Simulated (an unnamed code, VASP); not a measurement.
# One calculation of Ti4Al12H, two programs

```xyz
17
Lattice="-3.9797 3.9797 3.9797 3.9797 -3.9797 3.9797 3.9797 3.9797 -3.9797" Properties=species:S:1:pos:R:3 pbc="T T T"
Ti    0.0000    0.0000    3.9160
Ti    0.0000    0.0000    0.0638
Ti    3.9797    0.0000    0.0000
Ti    0.0000    3.9797    0.0000
Al    1.9899    1.9899    0.0000
Al    1.9899    1.9899    3.9797
Al   -1.9899    1.9899    3.9797
Al    1.9899   -1.9899    3.9797
Al    2.0695    0.0000    1.9899
Al   -2.0154    3.9797    1.9899
Al    2.0154    3.9797    1.9899
Al    1.9102    3.9797   -1.9899
Al    0.0000    2.0695    1.9899
Al    3.9797   -2.0154    1.9899
Al    3.9797    1.9102   -1.9899
Al    3.9797    2.0154    1.9899
H     0.0000    0.0000    1.9899
```

Alike in both runs: functional PBE; k mesh 7 × 7 × 7; occupations gaussian, width 0.1 eV; no spin polarisation.

The unnamed code relaxed the structure, and its values are those at the end. VASP's run is a single point on that final structure, the one shown.

|  | VASP | unnamed code |
| --- | --- | --- |
| version | VASP 6.6.1 | unnamed code |
| potentials or method | VASP PAW PBE potentials, release 64 (Ti_sv, Al, H), cutoff 520 eV | scalar-relativistic, plane waves, PAW |
| valence electrons in the cell | 85 | 85 |

The unnamed code gave:

| Item | Value |
| --- | --- |
| gap on the k mesh at the Fermi level (eV) | none |
| rms of the force components (eV/Å) | 0.002 |

Task: Which values does VASP return?

Result: gap on the k mesh at the Fermi level (eV): none; rms of the force components (eV/Å): 0.003.

A gap of «none» marks a metal or a gap that the smearing closes.

Cost of the runs:

|  | unnamed code | VASP |
| --- | --- | --- |
| wall time | 67 s | not given |
| run on | 4 threads | 1 core |
| processor | Intel Xeon at 2.7 GHz | Intel Xeon 6975P-C (Granite Rapids) |
| launch command | `dft run input.yaml --threads 4 --pin off --max-ram 10240MiB --backend cpu --events-out ev --progress --plain --runs-dir out` | `mpirun -np 1 vasp_std > vasp.out` |

Each run was timed once on a host shared with other jobs, which can slow it. The unnamed code's time covers its whole relaxation, of 5 steps. The unnamed code was a development build.
